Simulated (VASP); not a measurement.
# Hf3B (P6_3/mmc) in VASP: notebook

Runs on Hf3B. Level: PBE. Tasks: single point, relaxation of cell and atoms.

Program: VASP 6.6.1. These are calculated values, not measurements. Logs are shortened: lines on timing, memory, paths and dates and some standing lists are left out, and cuts for length are marked.

## (1) The cell of the first run

Symmetry: P6_3/mmc, No. 194, hexagonal system. Conventional cell: a = 5.872 Å, b = 5.872 Å, c = 4.722 Å, α = 90.00°, β = 90.00°, γ = 120.00°. Within 3.7 Å of Hf (site symmetry mm2) lie 8 Hf at 2.82 to 3.06 Å and 4 B at 2.87 to 2.94 Å. Within 3.8 Å of B (site symmetry -6m2) lie 12 Hf at 2.87 to 2.94 Å.

## (2) Single point, PBE

File INCAR:

```
SYSTEM = Hf3B
  PREC = Accurate
  ENCUT = 520
  EDIFF = 1E-6
  ISMEAR = 0
  SIGMA = 0.1
  LREAL = .False.
  LASPH = .True.
  NELM = 100
  ALGO = Fast
  ISIF = 2
  LWAVE = .False.
  LCHARG = .True.
  GGA = PE
  LELF = .True.
  LVHAR = .True.
  NBANDS = 43
```

File KPOINTS:

```
regular mesh
0
Gamma
  6 6 4
  0 0 0
```

File POSCAR:

```
Hf3B
1.0
    5.8724527807      0.0000000000      0.0000000000
   -2.9362263904      5.0856932906      0.0000000000
    0.0000000000      0.0000000000      4.7215725915
Hf B
6 2
Direct
    0.8264788684      0.6529577367      0.2500000000
    0.1735211316      0.8264788684      0.7500000000
    0.3470422633      0.1735211316      0.2500000000
    0.1735211316      0.3470422633      0.7500000000
    0.8264788684      0.1735211316      0.2500000000
    0.6529577367      0.8264788684      0.7500000000
    0.3333333333      0.6666666667      0.2500000000
    0.6666666667      0.3333333333      0.7500000000
```

Potentials or basis: VASP PAW PBE potentials, release 64 (Hf_pv, B).

Launch:

```
$ cat potpaw_PBE.64/Hf_pv/POTCAR potpaw_PBE.64/B/POTCAR > POTCAR
$ mpirun -np 1 vasp_std > vasp.out
```

OUTCAR:

```text
SYSTEM = Hf3B
   PREC = Accurate
   ENCUT = 520
   EDIFF = 1E-6
   ISMEAR = 0
   LREAL = .False.
   LASPH = .True.
   NELM = 100
   ISIF = 2
   GGA = PE

 ion  position               nearest neighbor table
   1  0.826  0.653  0.250-   3 2.82   5 2.82   8 2.87   8 2.87   7 2.94   7 2.94   2 2.95   2 2.95
                             6 2.95   6 2.95   3 3.06   5 3.06
   2  0.174  0.826  0.750-   6 2.82   4 2.82   7 2.87   7 2.87   8 2.94   8 2.94   1 2.95   1 2.95
                             3 2.95   3 2.95   6 3.06   4 3.06
   3  0.347  0.174  0.250-   1 2.82   5 2.82   8 2.87   8 2.87   7 2.94   7 2.94   2 2.95   2 2.95
                             4 2.95   4 2.95   1 3.06   5 3.06
   4  0.174  0.347  0.750-   6 2.82   2 2.82   7 2.87   7 2.87   8 2.94   8 2.94   5 2.95   5 2.95
                             3 2.95   3 2.95   6 3.06   2 3.06
   5  0.826  0.174  0.250-   3 2.82   1 2.82   8 2.87   8 2.87   7 2.94   7 2.94   4 2.95   4 2.95
                             6 2.95   6 2.95   3 3.06   1 3.06
   6  0.653  0.826  0.750-   4 2.82   2 2.82   7 2.87   7 2.87   8 2.94   8 2.94   5 2.95   5 2.95
                             1 2.95   1 2.95   4 3.06   2 3.06
   7  0.333  0.667  0.250-   6 2.87   6 2.87   4 2.87   4 2.87   2 2.87   2 2.87   1 2.94   3 2.94
                             5 2.94   5 2.94   1 2.94   3 2.94
   8  0.667  0.333  0.750-   3 2.87   3 2.87   1 2.87   1 2.87   5 2.87   5 2.87   4 2.94   6 2.94
                             2 2.94   2 2.94   4 2.94   6 2.94

  LATTYP: Found a hexagonal cell.
 ALAT       =     5.8724527807
 C/A-ratio  =     0.8040205290

  Lattice vectors:

 A1 = (   5.8724527807,   0.0000000000,   0.0000000000)
 A2 = (  -2.9362263904,   5.0856932906,   0.0000000000)
 A3 = (   0.0000000000,   0.0000000000,   4.7215725915)

Analysis of symmetry for initial positions (statically):
=====================================================================
 Subroutine PRICEL returns:
 Original cell was already a primitive cell.

 Routine SETGRP: Setting up the symmetry group for a
 hexagonal supercell.

 Subroutine GETGRP returns: Found 24 space group operations
 (whereof 12 operations were pure point group operations)
 out of a pool of 24 trial point group operations.

The static configuration has the point symmetry D_3d.
 The point group associated with its full space group is D_6h.

Analysis of symmetry for dynamics (positions and initial velocities):
=====================================================================
 Subroutine PRICEL returns:
 Original cell was already a primitive cell.

 Routine SETGRP: Setting up the symmetry group for a
 hexagonal supercell.
[... 122 lines left out ...]
   POTIM  = 0.5000    time-step for ionic-motion
   TEBEG  =    0.0;   TEEND  =   0.0 temperature during run
   PSTRESS=    0.0 pullay stress
   NELECT =      66.0000    total number of electrons
   NUPDOWN=      -1.0000    fix difference up-down
   EMIN   =  10.00;   EMAX   =-10.00  energy-range for DOS
   EFERMI =   0.00;   METHOD = LEGACY
   ISMEAR =     0;   SIGMA  =   0.10  broadening in eV -4-tet -1-fermi 0-gaus
   EFERMI_NEDOS =   21; number of points for ismear=-14 and -15
   IALGO  =     68    algorithm
   IMIX   =      4    mixing-type and parameters
     AMIX     =   0.40;   BMIX     =  1.00
     AMIX_MAG =   1.60;   BMIX_MAG =  1.00
  volume/ion in A,a.u.               =      17.63       118.95
  Fermi-wavevector in a.u.,A,eV,Ry     =   1.271074  2.401981 21.981954  1.615628
  Thomas-Fermi vector in A             =   2.404026
   LORBIT       =      0    0 simple, 1 ext, 2 COOP (PROOUT), +10 PAW based schemes
   GGA     = PE    functional components
   LHFCALC =     F    Hartree Fock is set to
   AEXX    =    0.0000 exact exchange contribution
   IVDW    =     0    specifies the selected vdW correction
   LEPSILON=     F    determine dielectric tensor
   LRPA    =     F    only Hartree local field effects (RPA)
 non-spin polarized calculation
 RMM-DIIS sequential band-by-band and
 Gauss-broadening in eV      SIGMA  =   0.10
  energy-cutoff  :      520.00
  volume of cell :      141.01
 maximum number of plane-waves:      3816
 NGX is ok and might be reduce to    48

 number of electron      65.9999993 magnetization

 Free energy of the ion-electron system (eV)
  ---------------------------------------------------
  ext. energy  EPLUGINS =         0.00000000
  ---------------------------------------------------
  free energy    TOTEN  =       -70.33638221 eV

  energy without entropy =      -70.30498548  energy(sigma->0) =      -70.32068385

 E-fermi :   5.1561     XC(G=0): -11.6195

 val. band max:        5.1526403116   @ k =   0.3333  -0.0000   0.5000
 cond. band min:       5.1882395489   @ k =   0.1667  -0.0000   0.0000
 fundamental gap:      0.0355992374
 Fermi energy:         5.1560920146

 k-point     1 :       0.0000    0.0000    0.0000
  band No.  band energies     occupation
      1     -25.7846      2.00000
      2     -25.6009      2.00000
      3     -25.5180      2.00000
      4     -25.3629      2.00000
      5     -25.3629      2.00000
      6     -25.2686      2.00000
[... 955 lines left out ...]
     42       7.8149      0.00000
     43       8.0479      0.00000

------------------------ aborting loop because EDIFF is reached ----------------------------------------

  FORCE on cell =-STRESS in cart. coord.  units (eV):
  Direction    XX          YY          ZZ          XY          YZ          ZX
  --------------------------------------------------------------------------------------
  -------------------------------------------------------------------------------------
  Total       -0.6200438     -0.6200438     -0.1634495      0.0000000      0.0000000      0.0000000
  in kB       -7.0449284     -7.0449284     -1.8571102      0.0000000      0.0000000      0.0000000
  external PRESSURE =      -5.3156556 kB  Pullay stress =       0.0000000 kB

 VOLUME and BASIS-vectors are now :
 -----------------------------------------------------------------------------
  energy-cutoff  :      520.00
  volume of cell :      141.01
      direct lattice vectors                 reciprocal lattice vectors
     5.872452781  0.000000000  0.000000000     0.170286597  0.098315013  0.000000000
    -2.936226390  5.085693291  0.000000000     0.000000000  0.196630025  0.000000000
     0.000000000  0.000000000  4.721572592     0.000000000  0.000000000  0.211793842

 POSITION                                       TOTAL-FORCE (eV/Angst)
 -----------------------------------------------------------------------------------
      2.93623      3.32074      1.18039         0.000000     -0.021264     -0.000000
     -1.40773      4.20322      3.54118         0.018415     -0.010632     -0.000000
      1.52849      0.88248      1.18039         0.018415      0.010632      0.000000
     -0.00000      1.76495      3.54118        -0.000000      0.021264     -0.000000
      4.34396      0.88248      1.18039        -0.018415      0.010632      0.000000
      1.40773      4.20322      3.54118        -0.018415     -0.010632     -0.000000
     -0.00000      3.39046      1.18039         0.000000     -0.000000      0.000000
      2.93623      1.69523      3.54118         0.000000     -0.000000      0.000000
 -----------------------------------------------------------------------------------
    total drift:                               -0.000000      0.000000     -0.000000

  FREE ENERGIE OF THE ION-ELECTRON SYSTEM (eV)
  ---------------------------------------------------
  free  energy   TOTEN  =       -70.3363822148 eV

  energy  without entropy=      -70.3049854833  energy(sigma->0) =      -70.32068385
```

stdout:

```text
POSCAR found type information on POSCAR HfB
 POSCAR found :  2 types and       8 ions
 scaLAPACK will be used
 LDA part: xc-table for (Slater+PW92), standard interpolation
 POSCAR, INCAR and KPOINTS ok, starting setup
 FFT: planning ... GRIDC
 FFT: planning ... GRID_SOFT
 FFT: planning ... GRID
 WAVECAR not read
 entering main loop
```

It took 2.1 min on 1 thread of Intel Xeon Platinum 8488C (Sapphire Rapids), shared host; peak memory 0.33 GiB.

Results:

* Free energy: -70.3364 eV
* Pressure: -0.5 GPa
* Largest force: 0.021 eV/Å
* Band gap on the k mesh: zero (bands 33 and 34 overlap by 0.62 eV)

Forces on the atoms (eV/Å):
```
Hf   0.000 -0.021  0.000
Hf   0.018 -0.011  0.000
Hf   0.018  0.011  0.000
Hf   0.000  0.021  0.000
Hf  -0.018  0.011  0.000
Hf  -0.018 -0.011  0.000
B    0.000  0.000  0.000
B    0.000  0.000  0.000
```

Caveat: spin-orbit coupling is left out, which moves the levels of the heavy elements.

## (3) Relaxation of cell and atoms, PBE

This run uses another cell than the first one, of 16.53 Å³/atom.

File INCAR:

```
PREC     = Accurate       # precision mode
ENCUT    = 600            # plane-wave cutoff, eV
EDIFF    = 1E-6           # SCF threshold, eV
ISMEAR   = 0              # smearing method
SIGMA    = 0.1            # smearing width, eV
LREAL    = F              # projectors in reciprocal space
LASPH    = T              # aspherical terms in the spheres
NELM     = 60             # most SCF steps
ALGO     = Fast           # electronic algorithm
ISIF     = 3              # what is computed and relaxed
LWAVE    = F              # write WAVECAR
LCHARG   = F              # write CHGCAR
GGA      = PE             # functional
IBRION   = 2              # ionic algorithm
NSW      = 90             # ionic steps
EDIFFG   = -0.04          # ionic threshold
```

File KPOINTS:

```
regular mesh
0
Gamma
  6 6 4
```

File POSCAR:

```
Hf3B
1.0
    5.7508186264      0.0000000000      0.0000000000
   -2.8754093132      4.9803550230      0.0000000000
    0.0000000000      0.0000000000      4.6159192548
Hf B
6 2
Direct
    0.8330000000      0.6660000000      0.2500000000
    0.1670000000      0.8330000000      0.7500000000
    0.3340000000      0.1670000000      0.2500000000
    0.1670000000      0.3340000000      0.7500000000
    0.8330000000      0.1670000000      0.2500000000
    0.6660000000      0.8330000000      0.7500000000
    0.3333333333      0.6666666667      0.2500000000
    0.6666666667      0.3333333333      0.7500000000
```

Potentials or basis: VASP PAW PBE potentials, release 64 (Hf_pv, B).

Launch:

```
$ cat potpaw_PBE.64/Hf_pv/POTCAR potpaw_PBE.64/B/POTCAR > POTCAR
$ mpirun -np 1 vasp_std > vasp.out
```

It took 12 min on 1 thread of Intel Xeon Platinum 8488C (Sapphire Rapids), shared host; peak memory 0.37 GiB.

The run converged. Its results:

```yaml
Free_energy: -70.3382 eV
Relaxed_volume: 17.54 Å³/atom
Relaxed_cell: a = 5.845 Å, b = 5.845 Å, c = 4.743 Å, α = 90.00°, β = 90.00°, γ = 120.00°
Space_group_after_relaxing_to_0.1_Å: P6_3/mmc (No. 194)
Energy_gained_by_relaxing: 78.1 meV/atom
Ionic_steps: 8
Pressure_after_relaxing: 0.1 GPa
Largest_force_after_relaxing: 0.006 eV/Å
Band_gap_on_the_k_mesh: zero (bands 33 and 34 overlap by 0.67 eV)
```

Forces in eV/Å, atoms in the order of the input:
```
Hf   0.000 -0.006  0.000
Hf   0.006 -0.003  0.000
Hf   0.006  0.003  0.000
Hf   0.000  0.006  0.000
Hf  -0.006  0.003  0.000
Hf  -0.006 -0.003  0.000
B    0.000  0.000  0.000
B    0.000  0.000  0.000
```

Stress tensor (GPa, compression positive):
```
 0.25  0.00  0.00
 0.00  0.25  0.00
 0.00  0.00 -0.26
```

Step by step:
```csv
step,energy change (eV),largest force (eV/Å),pressure (GPa),volume (Å³)
1,0.0000,2.0315,9.95,132.21
2,-0.1099,1.0090,-8.72,152.78
3,-0.6063,0.2447,-1.46,142.33
4,-0.6065,0.2742,-1.28,142.13
5,-0.6220,0.0477,0.49,139.91
6,-0.6230,0.0198,0.06,140.36
7,-0.6230,0.0137,0.10,140.32
8,-0.6251,0.0064,0.08,140.34
```

Final structure:
```cif
data_structure
_symmetry_space_group_name_H-M 'P 1'
_symmetry_Int_Tables_number 1
_cell_length_a 5.8450
_cell_length_b 5.8450
_cell_length_c 4.7433
_cell_angle_alpha 90.000
_cell_angle_beta 90.000
_cell_angle_gamma 120.000
_cell_volume 140.34
loop_
_atom_site_label
_atom_site_type_symbol
_atom_site_fract_x
_atom_site_fract_y
_atom_site_fract_z
_atom_site_occupancy
Hf1 Hf 0.82668 0.65337 0.25000 1
Hf2 Hf 0.17332 0.82668 0.75000 1
Hf3 Hf 0.34663 0.17332 0.25000 1
Hf4 Hf 0.17332 0.34663 0.75000 1
Hf5 Hf 0.82668 0.17332 0.25000 1
Hf6 Hf 0.65337 0.82668 0.75000 1
B1 B 0.33333 0.66667 0.25000 1
B2 B 0.66667 0.33333 0.75000 1
```

Levels at points of the mesh, in eV from the Fermi level:
| k point | band 29 | band 30 | band 31 | band 32 | band 33 | band 34 | band 35 | band 36 | band 37 | band 38 |
| --- | --- | --- | --- | --- | --- | --- | --- | --- | --- | --- |
| (0.00, 0.00, 0.00) | -1.79 | -1.49 | -1.01 | -1.01 | -0.15 | 0.26 | 0.89 | 0.89 | 1.22 | 1.22 |
| (0.50, 0.00, 0.00) | -1.10 | -1.08 | -1.00 | -0.24 | -0.09 | 0.43 | 0.97 | 1.03 | 1.44 | 1.66 |
| (0.00, 0.00, 0.50) | -1.09 | -1.09 | -0.72 | -0.72 | -0.53 | -0.53 | 0.42 | 0.42 | 0.42 | 0.42 |
| (0.50, 0.00, 0.50) | -0.60 | -0.60 | -0.30 | -0.30 | 0.14 | 0.14 | 0.69 | 0.69 | 1.20 | 1.20 |

Caveat: spin-orbit coupling is left out, which moves the levels of the heavy elements.

The gap in the log of VASP goes by the Fermi energy; the results here count the filled bands.